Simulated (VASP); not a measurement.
# RbScS2 (P1) in VASP: single point with PBE

Aim: the single point of RbScS2 with PBE.

All numbers are computed with VASP 6.6.1; they aren't measurements. Logs are shortened: lines on timing, memory, paths and dates and some standing lists are left out, and cuts for length are marked.

**1. The cell of the first run**

The typed cell holds 4 atoms: a = 7.920 Å, b = 7.983 Å, c = 7.746 Å, α = 28.96°, β = 27.24°, γ = 28.05°.

**2. Single point, PBE**

INCAR

```
ALGO = Normal ; EDIFF = 1E-6
ENCUT = 500 ; GGA = PE
GGA_COMPAT = False ; ISIF = 2
ISMEAR = -1 ; LASPH = True
LCHARG = False ; LREAL = False
LWAVE = False ; NBANDS = 24
NELM = 120 ; PREC = Accurate
SIGMA = 0.15
```

KPOINTS

```
Automatic mesh
0
Gamma
  2 2 2
  0.5 0.5 0.5
```

POSCAR

```
RbScS2
1.0
    1.8653040000      1.2638530000      7.5929810000
   -1.9866940000      1.4054800000      7.6030280000
    0.0619570000     -1.9580250000      7.4938720000
Rb Sc S
1 1 2
Direct
    0.2797626480      0.1896238343      0.7937157942
    0.7811270940      0.6891680377      1.2925719309
    0.5031857458      0.4010213050      1.0370000081
    1.0622165122      0.9698678230      1.5516622669
```

Potentials or basis: VASP PAW PBE potentials, release 64 (Rb_sv, Sc_sv, S).

Started as:

```console
$ cat potpaw_PBE.64/Rb_sv/POTCAR potpaw_PBE.64/Sc_sv/POTCAR potpaw_PBE.64/S/POTCAR > POTCAR
$ mpirun -np 1 vasp_std > vasp.out
```

OUTCAR:

```text
EDIFF = 1E-6
   ENCUT = 500
   GGA = PE
   ISIF = 2
   ISMEAR = -1
   LASPH = True
   LREAL = False
   NELM = 120
   PREC = Accurate

 ion  position               nearest neighbor table
   1  0.280  0.190  0.794-   4 3.14   3 3.14   3 3.30   4 3.30   4 3.41   3 3.44   2 4.30   2 4.30
                             2 4.35   2 4.35   2 4.49   2 4.49
   2  0.781  0.689  0.293-   4 2.55   4 2.55   3 2.56   3 2.56   3 2.65   4 2.68   1 4.30   1 4.30
                             1 4.35   1 4.35   1 4.49   1 4.49
   3  0.503  0.401  0.037-   2 2.56   2 2.56   2 2.65   1 3.14   1 3.30   1 3.44
   4  0.062  0.970  0.552-   2 2.55   2 2.55   2 2.68   1 3.14   1 3.30   1 3.41

  LATTYP: Found a triclinic cell.
 ALAT       =     3.6935593732
 B/A-ratio  =     3.1392618544
 C/A-ratio  =     1.0666685248
 COS(alpha) =     0.0009362837
 COS(beta)  =     0.4915642171
 COS(gamma) =     0.6612620238

  Lattice vectors:

 A1 = (  -1.8033470000,  -3.2218780000,  -0.0991090000)
 A2 = (  -7.5206490000,  -4.3441040000,  -7.6820430000)
 A3 = (   2.0486510000,  -3.3635050000,  -0.1091560000)

Analysis of symmetry for initial positions (statically):
=====================================================================
 Subroutine PRICEL returns:
 Original cell was already a primitive cell.

 Routine SETGRP: Setting up the symmetry group for a
 triclinic supercell.

 Subroutine GETGRP returns: Found  1 space group operations
 (whereof  1 operations were pure point group operations)
 out of a pool of  2 trial point group operations.

The static configuration has the point symmetry C_1 .

Analysis of symmetry for dynamics (positions and initial velocities):
=====================================================================
 Subroutine PRICEL returns:
 Original cell was already a primitive cell.

 Routine SETGRP: Setting up the symmetry group for a
 triclinic supercell.

 Subroutine GETGRP returns: Found  1 space group operations
 (whereof  1 operations were pure point group operations)
 out of a pool of  2 trial point group operations.

The dynamic configuration has the point symmetry C_1 .

 Subroutine INISYM returns: Found  1 space group operations
 (whereof  1 operations are pure point group operations),
 and found     1 'primitive' translations

----------------------------------------------------------------------------------------

                                     Primitive cell

  volume of cell :      95.7020

  direct lattice vectors                    reciprocal lattice vectors
     1.865304000  1.263853000  7.592981000     0.265609890  0.160488666  0.039737058
    -1.986694000  1.405480000  7.603028000    -0.254314342  0.141145500  0.038981580
     0.061957000 -1.958025000  7.493872000    -0.011103977 -0.305812613  0.053630383

  length of vectors
     7.920230040  7.983004563  7.745696749     0.312864602  0.293457664  0.310678082

  position of ions in fractional coordinates (direct lattice)
     0.279762648  0.189623834  0.793715794
     0.781127094  0.689168038  0.292571931
     0.503185746  0.401021305  0.037000008
     0.062216512  0.969867823  0.551662267

  ion indices of the primitive-cell ions
   primitive index   ion index
                 1           1
                 2           2
                 3           3
                 4           4

----------------------------------------------------------------------------------------

 KPOINTS: Automatic mesh

Automatic generation of k-mesh.
 Grid dimensions read from file:
 generate k-points for:    2    2    2

 Generating k-lattice:

  Cartesian coordinates                     Fractional coordinates (reciprocal lattice)
     0.132804945  0.080244333  0.019868529     0.500000000  0.000000000 -0.000000000
    -0.127157171  0.070572750  0.019490790     0.000000000  0.500000000  0.000000000
    -0.005551989 -0.152906306  0.026815192    -0.000000000 -0.000000000  0.500000000

  Length of vectors
     0.156432301  0.146728832  0.155339041

  Shift w.r.t. Gamma in fractional coordinates (k-lattice)
     0.500000000  0.500000000  0.500000000

 Subroutine IBZKPT returns following result:
 ===========================================

 Found      4 irreducible k-points:

 Following reciprocal coordinates:
            Coordinates               Weight
  0.250000  0.250000  0.250000      2.000000
 -0.250000  0.250000  0.250000      2.000000
  0.250000 -0.250000  0.250000      2.000000
 -0.250000 -0.250000  0.250000      2.000000
   k-points           NKPTS =      4   k-points in BZ     NKDIM =      4   number of bands    NBANDS=     24
   number of dos      NEDOS =    301   number of ions     NIONS =      4
   total plane-waves  NPLWV = 201600
   dimension x,y,z NGX =    60 NGY =   60 NGZ =   56
   dimension x,y,z NGXF=   120 NGYF=  120 NGZF=  112
   ions per type =               1   1   2
   NGX,Y,Z   is equivalent  to a cutoff of  12.59, 12.49, 12.02 a.u.
   NGXF,Y,Z  is equivalent  to a cutoff of  25.19, 24.99, 24.04 a.u.
 SYSTEM =  unknown system
   PREC   = accura    normal or accurate (medium, high low for compatibility)
   ISTART =      0    job   : 0-new  1-cont  2-samecut
   ICHARG =      2    charge: 1-file 2-atom 10-const
   ISPIN  =      1    spin polarized calculation?
   LNONCOLLINEAR =      F non collinear calculations
   LSORBIT =      F    spin-orbit coupling
   LASPH  =      T    aspherical Exc in radial PAW
   ENCUT  =  500.0 eV  36.75 Ry    6.06 a.u.  14.44 14.55 14.12*2*pi/ulx,y,z
   NELM   =    120;   NELMIN=  2; NELMDL= -5     # of ELM steps
   EDIFF  = 0.1E-05   stopping-criterion for ELM
   LREAL  =      F    real-space projection
   EDIFFG = 0.1E-04   stopping-criterion for IOM
   NSW    =      0    number of steps for IOM
   IBRION =     -1    ionic relax: 0-MD 1-quasi-New 2-CG
   NFREE  =      0    steps in history (QN), initial steepest desc. (CG)
   ISIF   =      2    stress and relaxation
   ISYM   =      2    0-nonsym 1-usesym 2-fastsym
   POTIM  = 0.5000    time-step for ionic-motion
   TEBEG  =    0.0;   TEEND  =   0.0 temperature during run
   PSTRESS=    0.0 pullay stress
   NELECT =      32.0000    total number of electrons
   NUPDOWN=      -1.0000    fix difference up-down
   EMIN   =  10.00;   EMAX   =-10.00  energy-range for DOS
   EFERMI =   0.00;   METHOD = LEGACY
   ISMEAR =    -1;   SIGMA  =   0.15  broadening in eV -4-tet -1-fermi 0-gaus
   EFERMI_NEDOS =   21; number of points for ismear=-14 and -15
   IALGO  =     38    algorithm
   IMIX   =      4    mixing-type and parameters
     AMIX     =   0.40;   BMIX     =  1.00
     AMIX_MAG =   1.60;   BMIX_MAG =  1.00
  volume/ion in A,a.u.               =      23.93       161.46
  Fermi-wavevector in a.u.,A,eV,Ry     =   1.136278  2.147253 17.566846  1.291127
  Thomas-Fermi vector in A             =   2.272983
   LORBIT       =      0    0 simple, 1 ext, 2 COOP (PROOUT), +10 PAW based schemes
   GGA     = PE    functional components
   LHFCALC =     F    Hartree Fock is set to
   AEXX    =    0.0000 exact exchange contribution
   IVDW    =     0    specifies the selected vdW correction
   LEPSILON=     F    determine dielectric tensor
   LRPA    =     F    only Hartree local field effects (RPA)
 non-spin polarized calculation
  energy-cutoff  :      500.00
  volume of cell :       95.70
 maximum number of plane-waves:      2445
 NGX is ok and might be reduce to    60
   NGX = 29   NGY = 29   NGZ = 29

 number of electron      32.0000001 magnetization

 Free energy of the ion-electron system (eV)
  ---------------------------------------------------
  ext. energy  EPLUGINS =         0.00000000
  ---------------------------------------------------
  free energy    TOTEN  =       -21.59325535 eV

  energy without entropy =      -21.58723010  energy(sigma->0) =      -21.59024273

 E-fermi :   3.7535     XC(G=0):  -9.1904

 val. band max:        2.9658242265   @ k =   0.2500   0.2500   0.2500
 cond. band min:       4.6801006261   @ k =  -0.2500  -0.2500   0.2500
 fundamental gap:      1.7142763995
 Fermi energy:         3.7535495900

 k-point     1 :       0.2500    0.2500    0.2500
  band No.  band energies     occupation
      1     -46.1986      2.00000
      2     -24.8868      2.00000
      3     -24.7588      2.00000
      4     -24.7272      2.00000
      5     -23.6591      2.00000
      6      -9.3887      2.00000
      7      -8.5043      2.00000
      8      -7.4932      2.00000
      9      -7.3891      2.00000
     10      -7.1271      2.00000
     11      -0.3709      2.00000
     12       0.8196      2.00000
     13       1.1022      2.00000
     14       2.0645      1.99997
     15       2.6312      1.99887
     16       2.9658      1.98958
     17       5.0895      0.00027
     18       5.3898      0.00004
     19       5.5868      0.00001
     20       6.2819      0.00000
     21       7.3562      0.00000
     22       7.5701      0.00000
     23       8.2123      0.00000
     24       9.2903      0.00000

 k-point     2 :      -0.2500    0.2500    0.2500
  band No.  band energies     occupation
      1     -46.1915      2.00000
      2     -24.8763      2.00000
      3     -24.8223      2.00000
      4     -24.7723      2.00000
      5     -23.5467      2.00000
      6      -8.7791      2.00000
      7      -8.1724      2.00000
      8      -7.9194      2.00000
      9      -7.7061      2.00000
     10      -7.3718      2.00000
     11      -0.7755      2.00000
     12       0.0569      2.00000
     13       1.0117      2.00000
     14       1.0900      2.00000
     15       1.4458      2.00000
     16       1.7326      2.00000
     17       4.6894      0.00390
     18       6.0933      0.00000
     19       6.4118      0.00000
     20       6.9698      0.00000
     21       7.5013      0.00000
     22       7.9173      0.00000
     23       8.4152      0.00000
     24       9.2714      0.00000

 k-point     3 :       0.2500   -0.2500    0.2500
  band No.  band energies     occupation
      1     -46.1942      2.00000
      2     -24.8788      2.00000
      3     -24.8257      2.00000
      4     -24.7401      2.00000
      5     -23.5814      2.00000
      6      -8.8164      2.00000
      7      -8.2827      2.00000
      8      -8.0125      2.00000
      9      -7.5338      2.00000
     10      -7.3169      2.00000
     11      -0.8232      2.00000
     12      -0.0584      2.00000
     13       1.1836      2.00000
     14       1.4004      2.00000
     15       1.6074      2.00000
     16       1.9950      1.99998
     17       4.7171      0.00324
     18       6.0622      0.00000
     19       6.2482      0.00000
     20       7.0603      0.00000
     21       7.5228      0.00000
     22       7.6390      0.00000
     23       8.6725      0.00000
     24       9.4088      0.00000

 k-point     4 :      -0.2500   -0.2500    0.2500
  band No.  band energies     occupation
      1     -46.1921      2.00000
      2     -24.8728      2.00000
      3     -24.8242      2.00000
      4     -24.7681      2.00000
      5     -23.5554      2.00000
      6      -8.8260      2.00000
      7      -8.2049      2.00000
      8      -7.7339      2.00000
      9      -7.6468      2.00000
     10      -7.5629      2.00000
     11      -0.8228      2.00000
     12       0.0926      2.00000
     13       1.1037      2.00000
     14       1.3051      2.00000
     15       1.5494      2.00000
     16       1.6615      2.00000
     17       4.6801      0.00414
     18       5.9379      0.00000
     19       6.4499      0.00000
     20       6.8591      0.00000
     21       7.3973      0.00000
     22       7.9371      0.00000
     23       8.7036      0.00000
     24       9.3404      0.00000

------------------------ aborting loop because EDIFF is reached ----------------------------------------

  FORCE on cell =-STRESS in cart. coord.  units (eV):
  Direction    XX          YY          ZZ          XY          YZ          ZX
  --------------------------------------------------------------------------------------
  -------------------------------------------------------------------------------------
  Total        2.7740455      4.3862277      0.7108698      1.7566921     -1.1867156      0.4656320
  in kB       46.4411537     73.4311959     11.9008905     29.4093263    -19.8671725      7.7952901
  external PRESSURE =      43.9244134 kB  Pullay stress =       0.0000000 kB

 VOLUME and BASIS-vectors are now :
 -----------------------------------------------------------------------------
  energy-cutoff  :      500.00
  volume of cell :       95.70
      direct lattice vectors                 reciprocal lattice vectors
     1.865304000  1.263853000  7.592981000     0.265609890  0.160488666  0.039737058
    -1.986694000  1.405480000  7.603028000    -0.254314342  0.141145500  0.038981580
     0.061957000 -1.958025000  7.493872000    -0.011103977 -0.305812613  0.053630383

 POSITION                                       TOTAL-FORCE (eV/Angst)
 -----------------------------------------------------------------------------------
      0.19429     -0.93402      9.51395         0.006648      0.000011     -0.000271
      0.10600      1.38298     13.36334         0.000850     -0.002232      0.004368
      0.14418      1.12713      7.14693         0.001413      0.000112      0.020636
     -1.77660      0.36159     11.98043        -0.008912      0.002109     -0.024733
 -----------------------------------------------------------------------------------
    total drift:                               -0.000005      0.000020      0.000067

  FREE ENERGIE OF THE ION-ELECTRON SYSTEM (eV)
  ---------------------------------------------------
  free  energy   TOTEN  =       -21.5932553494 eV

  energy  without entropy=      -21.5872301048  energy(sigma->0) =      -21.59024273
```

Wall time 46 s (1 thread of Intel Xeon Platinum 8375C at 2.90GHz (Ice Lake), shared host); peak memory 0.43 GiB.

What came out:

```
Free energy            : -21.5933 eV
Pressure               : 4.4 GPa
Largest force          : 0.026 eV/Å
Band gap on the k mesh : 1.71 eV, indirect (least direct gap 2.12 eV)
```

Forces in eV/Å, atoms in the order of the input:
```
Rb   0.007  0.000  0.000
Sc   0.001 -0.002  0.004
S    0.001  0.000  0.021
S   -0.009  0.002 -0.025
```

Caveat: the k points lie up to 0.98 Å⁻¹ apart.
